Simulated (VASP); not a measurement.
# LiNbO3 (R3c) in VASP: electric field gradients with PBEsol

Aim: the electric field gradients of LiNbO3 with PBEsol.

All numbers are computed with VASP 6.6.1; they aren't measurements. Logs are shortened: lines on timing, memory, paths and dates and some standing lists are left out, and cuts for length are marked.

## Step 1: The cell of the first run

Symmetry: R3c, No. 161, trigonal system. Conventional cell: a = 5.150 Å, b = 5.150 Å, c = 13.865 Å, α = 90.00°, β = 90.00°, γ = 120.00°. Within 2.7 Å of Li (site symmetry 3) lie 6 O at 2.05 to 2.24 Å. Nb (site symmetry 3) has 6 O at 1.88 to 2.14 Å within 2.5 Å. Within 2.5 Å of O (site symmetry 1) lie 2 Nb at 1.88 to 2.14 Å and 2 Li at 2.05 to 2.24 Å.

## Step 2: Electric field gradients, PBEsol

The input, INCAR:

```
SYSTEM = LiNbO3
  PREC = Accurate
  ENCUT = 520
  EDIFF = 1E-8
  ISMEAR = -1
  SIGMA = 0.02
  LREAL = .False.
  LASPH = .True.
  NELM = 60
  ALGO = Normal
  ISIF = 2
  LWAVE = .False.
  LCHARG = .False.
  GGA = PS
  LEFG = .True.
  NBANDS = 45
```

The input, KPOINTS:

```
Automatic mesh
0
Gamma
  7 7 7
  0 0 0
```

The input, POSCAR:

```
LiNbO3
1.0
    2.5750991265      1.4867341739      4.6217700000
   -2.5750991265      1.4867341739      4.6217700000
    0.0000000000     -2.9734683477      4.6217700000
Li Nb O
2 2 6
Direct
    0.2776610929      0.2776610929      0.2776610929
    0.7776610929      0.7776610929      0.7776610929
   -0.0043678068     -0.0043678068     -0.0043678068
    0.4956321932      0.4956321932      0.4956321932
    0.1025704477      0.3585432968      0.7148929694
    0.7148929694      0.1025704477      0.3585432968
    0.3585432968      0.7148929694      0.1025704477
    0.2148929694      0.8585432968      0.6025704477
    0.8585432968      0.6025704477      0.2148929694
    0.6025704477      0.2148929694      0.8585432968
```

Potentials or basis: VASP PAW PBE potentials, release 64 (Li_sv, Nb_sv, O).

Launch:

```bash
$ cat potpaw_PBE.64/Li_sv/POTCAR potpaw_PBE.64/Nb_sv/POTCAR potpaw_PBE.64/O/POTCAR > POTCAR
$ mpirun -np 1 vasp_std > vasp.out
```

OUTCAR:

```text
SYSTEM = LiNbO3
   PREC = Accurate
   ENCUT = 520
   EDIFF = 1E-8
   ISMEAR = -1
   LREAL = .False.
   LASPH = .True.
   NELM = 60
   ISIF = 2
   GGA = PS

 ion  position               nearest neighbor table
   1  0.278  0.278  0.278-  10 2.05   8 2.05   9 2.05   5 2.24   6 2.24   7 2.24
   2  0.778  0.778  0.778-   6 2.05   7 2.05   5 2.05   9 2.24  10 2.24   8 2.24
   3  0.996  0.996  0.996-   6 1.88   5 1.88   7 1.88   8 2.14  10 2.14   9 2.14
   4  0.496  0.496  0.496-  10 1.88   9 1.88   8 1.88   7 2.14   6 2.14   5 2.14
   5  0.103  0.359  0.715-   3 1.88   2 2.05   4 2.14   1 2.24
   6  0.715  0.103  0.359-   3 1.88   2 2.05   4 2.14   1 2.24
   7  0.359  0.715  0.103-   3 1.88   2 2.05   4 2.14   1 2.24
   8  0.215  0.859  0.603-   4 1.88   1 2.05   3 2.14   2 2.24
   9  0.859  0.603  0.215-   4 1.88   1 2.05   3 2.14   2 2.24
  10  0.603  0.215  0.859-   4 1.88   1 2.05   3 2.14   2 2.24

  LATTYP: Found a trigonal (rhomboedric) cell.
 ALAT       =     5.4956593734
 COS(alpha) =     0.5608849875

  Lattice vectors:

 A1 = (   2.5750991265,   1.4867341739,   4.6217700000)
 A2 = (  -2.5750991265,   1.4867341739,   4.6217700000)
 A3 = (   0.0000000000,  -2.9734683477,   4.6217700000)

Analysis of symmetry for initial positions (statically):
=====================================================================
 Subroutine PRICEL returns:
 Original cell was already a primitive cell.

 Routine SETGRP: Setting up the symmetry group for a
 trigonal (rhombohedral) supercell.

 Subroutine GETGRP returns: Found  6 space group operations
 (whereof  3 operations were pure point group operations)
 out of a pool of 12 trial point group operations.

The static configuration has the point symmetry C_3 .
 The point group associated with its full space group is C_3v.

Analysis of symmetry for dynamics (positions and initial velocities):
=====================================================================
 Subroutine PRICEL returns:
 Original cell was already a primitive cell.

 Routine SETGRP: Setting up the symmetry group for a
 trigonal (rhombohedral) supercell.

 Subroutine GETGRP returns: Found  6 space group operations
 (whereof  3 operations were pure point group operations)
 out of a pool of 12 trial point group operations.

The dynamic configuration has the point symmetry C_3 .
 The point group associated with its full space group is C_3v.

 Subroutine INISYM returns: Found  6 space group operations
 (whereof  3 operations are pure point group operations),
 and found     1 'primitive' translations

----------------------------------------------------------------------------------------

                                     Primitive cell

  volume of cell :     106.1663

  direct lattice vectors                    reciprocal lattice vectors
     2.575099127  1.486734174  4.621770000     0.194167283  0.112102533  0.072122441
    -2.575099127  1.486734174  4.621770000    -0.194167283  0.112102533  0.072122441
     0.000000000 -2.973468348  4.621770000     0.000000000 -0.224205066  0.072122441

  length of vectors
     5.495659373  5.495659373  5.495659373     0.235519761  0.235519761  0.235519761

  position of ions in fractional coordinates (direct lattice)
     0.277661093  0.277661093  0.277661093
     0.777661093  0.777661093  0.777661093
     0.995632193  0.995632193  0.995632193
     0.495632193  0.495632193  0.495632193
     0.102570448  0.358543297  0.714892969
     0.714892969  0.102570448  0.358543297
     0.358543297  0.714892969  0.102570448
     0.214892969  0.858543297  0.602570448
     0.858543297  0.602570448  0.214892969
     0.602570448  0.214892969  0.858543297

  ion indices of the primitive-cell ions
   primitive index   ion index
                 1           1
                 2           2
                 3           3
                 4           4
                 5           5
                 6           6
                 7           7
                 8           8
                 9           9
                10          10

----------------------------------------------------------------------------------------

 KPOINTS: Automatic mesh

Automatic generation of k-mesh.
 Grid dimensions read from file:
 generate k-points for:    7    7    7

 Generating k-lattice:

  Cartesian coordinates                     Fractional coordinates (reciprocal lattice)
[... 44 lines left out ...]
   total plane-waves  NPLWV =  74088
   dimension x,y,z NGX =    42 NGY =   42 NGZ =   42
   dimension x,y,z NGXF=    84 NGYF=   84 NGZF=   84
   ions per type =               2   2   6
   NGX,Y,Z   is equivalent  to a cutoff of  12.71, 12.71, 12.71 a.u.
   NGXF,Y,Z  is equivalent  to a cutoff of  25.41, 25.41, 25.41 a.u.
 SYSTEM =  LiNbO3
   PREC   = accura    normal or accurate (medium, high low for compatibility)
   ISTART =      0    job   : 0-new  1-cont  2-samecut
   ICHARG =      2    charge: 1-file 2-atom 10-const
   ISPIN  =      1    spin polarized calculation?
   LNONCOLLINEAR =      F non collinear calculations
   LSORBIT =      F    spin-orbit coupling
   LASPH  =      T    aspherical Exc in radial PAW
   ENCUT  =  520.0 eV  38.22 Ry    6.18 a.u.  10.22 10.22 10.22*2*pi/ulx,y,z
   NELM   =     60;   NELMIN=  2; NELMDL= -5     # of ELM steps
   EDIFF  = 0.1E-07   stopping-criterion for ELM
   LREAL  =      F    real-space projection
   EDIFFG = 0.1E-06   stopping-criterion for IOM
   NSW    =      0    number of steps for IOM
   IBRION =     -1    ionic relax: 0-MD 1-quasi-New 2-CG
   NFREE  =      0    steps in history (QN), initial steepest desc. (CG)
   ISIF   =      2    stress and relaxation
   ISYM   =      2    0-nonsym 1-usesym 2-fastsym
   POTIM  = 0.5000    time-step for ionic-motion
   TEBEG  =    0.0;   TEEND  =   0.0 temperature during run
   PSTRESS=    0.0 pullay stress
   NELECT =      68.0000    total number of electrons
   NUPDOWN=      -1.0000    fix difference up-down
   EMIN   =  10.00;   EMAX   =-10.00  energy-range for DOS
   EFERMI =   0.00;   METHOD = LEGACY
   ISMEAR =    -1;   SIGMA  =   0.02  broadening in eV -4-tet -1-fermi 0-gaus
   EFERMI_NEDOS =   21; number of points for ismear=-14 and -15
   IALGO  =     38    algorithm
   IMIX   =      4    mixing-type and parameters
     AMIX     =   0.40;   BMIX     =  1.00
     AMIX_MAG =   1.60;   BMIX_MAG =  1.00
  volume/ion in A,a.u.               =      10.62        71.64
  Fermi-wavevector in a.u.,A,eV,Ry     =   1.411179  2.666742 27.095008  1.991427
  Thomas-Fermi vector in A             =   2.533057
   LORBIT       =      0    0 simple, 1 ext, 2 COOP (PROOUT), +10 PAW based schemes
   GGA     = PS    functional components
   LHFCALC =     F    Hartree Fock is set to
   AEXX    =    0.0000 exact exchange contribution
   IVDW    =     0    specifies the selected vdW correction
   LEPSILON=     F    determine dielectric tensor
   LRPA    =     F    only Hartree local field effects (RPA)
 non-spin polarized calculation
  energy-cutoff  :      520.00
  volume of cell :      106.17
 maximum number of plane-waves:      2895
 NGX is ok and might be reduce to    42

 number of electron      68.0000005 magnetization

 Free energy of the ion-electron system (eV)
  ---------------------------------------------------
  ext. energy  EPLUGINS =         0.00000000
  ---------------------------------------------------
  free energy    TOTEN  =       -83.43097312 eV

  energy without entropy =      -83.43097312  energy(sigma->0) =      -83.43097312

 E-fermi :   3.8847     XC(G=0): -11.0612

 val. band max:        3.4286429862   @ k =   0.1429   0.1429   0.1429
 cond. band min:       6.9510686687   @ k =  -0.4286   0.2857  -0.0000
 fundamental gap:      3.5224256825
 Fermi energy:         3.8847422054

 k-point     1 :       0.0000    0.0000    0.0000
  band No.  band energies     occupation
      1     -50.6361      2.00000
      2     -50.6207      2.00000
      3     -38.3475      2.00000
      4     -38.3447      2.00000
      5     -26.9754      2.00000
      6     -26.9754      2.00000
[... 1141 lines left out ...]
     44      12.5265      0.00000
     45      13.0950      0.00000

 [... further k-points ...]

------------------------ aborting loop because EDIFF is reached ----------------------------------------

  FORCE on cell =-STRESS in cart. coord.  units (eV):
  Direction    XX          YY          ZZ          XY          YZ          ZX
  --------------------------------------------------------------------------------------
  -------------------------------------------------------------------------------------
  Total       -1.9260762     -1.9260762     -1.4609667      0.0000000     -0.0000000      0.0000000
  in kB      -29.0667986    -29.0667986    -22.0477385      0.0000000     -0.0000000      0.0000000
  external PRESSURE =     -26.7271119 kB  Pullay stress =       0.0000000 kB

 VOLUME and BASIS-vectors are now :
 -----------------------------------------------------------------------------
  energy-cutoff  :      520.00
  volume of cell :      106.17
      direct lattice vectors                 reciprocal lattice vectors
     2.575099127  1.486734174  4.621770000     0.194167283  0.112102533  0.072122441
    -2.575099127  1.486734174  4.621770000    -0.194167283  0.112102533  0.072122441
     0.000000000 -2.973468348  4.621770000     0.000000000 -0.224205066  0.072122441

 POSITION                                       TOTAL-FORCE (eV/Angst)
 -----------------------------------------------------------------------------------
      0.00000      0.00000      3.84986         0.000000     -0.000000     -0.002170
      0.00000      0.00000     10.78251         0.000000     -0.000000     -0.002170
      0.00000      0.00000     13.80475         0.000000     -0.000000     -0.068558
      0.00000      0.00000      6.87209         0.000000     -0.000000     -0.068558
     -0.65916     -1.44016      5.43523         0.166401     -0.049949      0.023576
      1.57679      0.14923      5.43523        -0.039943      0.169082      0.023576
     -0.91764      1.29092      5.43523        -0.126458     -0.119133      0.023576
     -1.65746     -0.19581      7.74612         0.126458     -0.119133      0.023576
      0.65916      1.53331      7.74612        -0.166401     -0.049949      0.023576
      0.99831     -1.33750      7.74612         0.039943      0.169082      0.023576
 -----------------------------------------------------------------------------------
    total drift:                               -0.000000      0.000001      0.000737

  FREE ENERGIE OF THE ION-ELECTRON SYSTEM (eV)
  ---------------------------------------------------
  free  energy   TOTEN  =       -83.4309731212 eV

  energy  without entropy=      -83.4309731212  energy(sigma->0) =      -83.43097312

 Electric field gradients (V/A^2)
---------------------------------------------------------------------
 ion       V_xx      V_yy      V_zz      V_xy      V_xz      V_yz
---------------------------------------------------------------------
   1      -0.145    -0.145     0.290     0.000    -0.000    -0.000
   2      -0.145    -0.145     0.290    -0.000     0.000    -0.000
   3     -18.383   -18.383    36.765     0.000    -0.000    -0.000
   4     -18.383   -18.383    36.765    -0.000     0.000    -0.000
   5      -7.951    -0.889     8.840    11.847    -1.630    11.345
   6       7.605   -16.446     8.840    -2.865    -9.010    -7.085
   7     -12.914     4.074     8.840    -8.982    10.641    -4.261
   8     -12.914     4.074     8.840     8.982   -10.641    -4.261
   9      -7.951    -0.889     8.840   -11.847     1.630    11.345
  10       7.605   -16.446     8.840     2.865     9.010    -7.085
---------------------------------------------------------------------

 Electric field gradients after diagonalization (V/A^2)
 (convention: |V_zz| > |V_xx| > |V_yy|)
----------------------------------------------------------------------
 ion       V_xx      V_yy      V_zz     asymmetry (V_yy - V_xx)/ V_zz
----------------------------------------------------------------------
   1      -0.145    -0.145     0.290       0.000
   2      -0.145    -0.145     0.290       0.000
   3     -18.383   -18.383    36.765       0.000
   4     -18.383   -18.383    36.765       0.000
   5      17.585     1.738   -19.323       0.820
   6      17.585     1.738   -19.323       0.820
   7      17.585     1.738   -19.323       0.820
   8      17.585     1.738   -19.323       0.820
   9      17.585     1.738   -19.323       0.820
  10      17.585     1.738   -19.323       0.820
----------------------------------------------------------------------

           NMR quadrupolar parameters

 Cq : quadrupolar parameter    Cq=e*Q*V_zz/h
 eta: asymmetry parameters     (V_yy - V_xx)/ V_zz
 Q  : nuclear electric quadrupole moment in mb (millibarn)
----------------------------------------------------------------------
 ion       Cq(MHz)       eta       Q (mb)
----------------------------------------------------------------------
   1       0.001       0.000       1.000
   2       0.001       0.000       1.000
   3       0.089       0.000       1.000
   4       0.089       0.000       1.000
   5      -0.047       0.820       1.000
   6      -0.047       0.820       1.000
   7      -0.047       0.820       1.000
   8      -0.047       0.820       1.000
   9      -0.047       0.820       1.000
  10      -0.047       0.820       1.000
----------------------------------------------------------------------
```

Wall time 4.2 min (1 thread of Intel Xeon Platinum 8559C (Emerald Rapids), shared host); peak memory 0.35 GiB.

What came out:

- Free energy: -83.4310 eV
- Largest force: 0.175 eV/Å
- Band gap on the k mesh: 3.52 eV (least direct gap 3.58 eV)
- Largest electric field gradient by atom: Li +0.3; Nb +36.8; O -19.3 V/Å²

Forces in eV/Å, atoms in the order of the input:
```
Li   0.000  0.000 -0.002
Li   0.000  0.000 -0.002
Nb   0.000  0.000 -0.069
Nb   0.000  0.000 -0.069
O    0.166 -0.050  0.024
O   -0.040  0.169  0.024
O   -0.126 -0.119  0.024
O    0.126 -0.119  0.024
O   -0.166 -0.050  0.024
O    0.040  0.169  0.024
```

Levels at points of the mesh, in eV from the valence-band top:
| k point | band 30 | band 31 | band 32 | band 33 | band 34 | band 35 | band 36 | band 37 | band 38 | band 39 |
| --- | --- | --- | --- | --- | --- | --- | --- | --- | --- | --- |
| (0.00, 0.00, 0.00) | -0.69 | -0.63 | -0.53 | -0.01 | -0.01 | 3.57 | 3.57 | 4.01 | 5.08 | 5.08 |

Electric field gradients, principal values (V/Å²):
| atom | least | middle | greatest (by size) |
| --- | --- | --- | --- |
| 1 Li | -0.145 | -0.145 | 0.290 |
| 2 Li | -0.145 | -0.145 | 0.290 |
| 3 Nb | -18.383 | -18.383 | 36.765 |
| 4 Nb | -18.383 | -18.383 | 36.765 |
| 5 O | 1.738 | 17.585 | -19.323 |
| 6 O | 1.738 | 17.585 | -19.323 |
| 7 O | 1.738 | 17.585 | -19.323 |
| 8 O | 1.738 | 17.585 | -19.323 |
| 9 O | 1.738 | 17.585 | -19.323 |
| 10 O | 1.738 | 17.585 | -19.323 |

Caveat: the cutoff is under 1.25 times the usual one of these potentials, so pressure, stress and relaxed cells hold a basis-set (Pulay) error; without QUAD_EFG the Cq values of the log hold for a quadrupole moment of 1 mb, not for the nuclei; the PAW data sets were made with another functional, which shifts forces and pressure a little. A k mesh can miss the band edges.
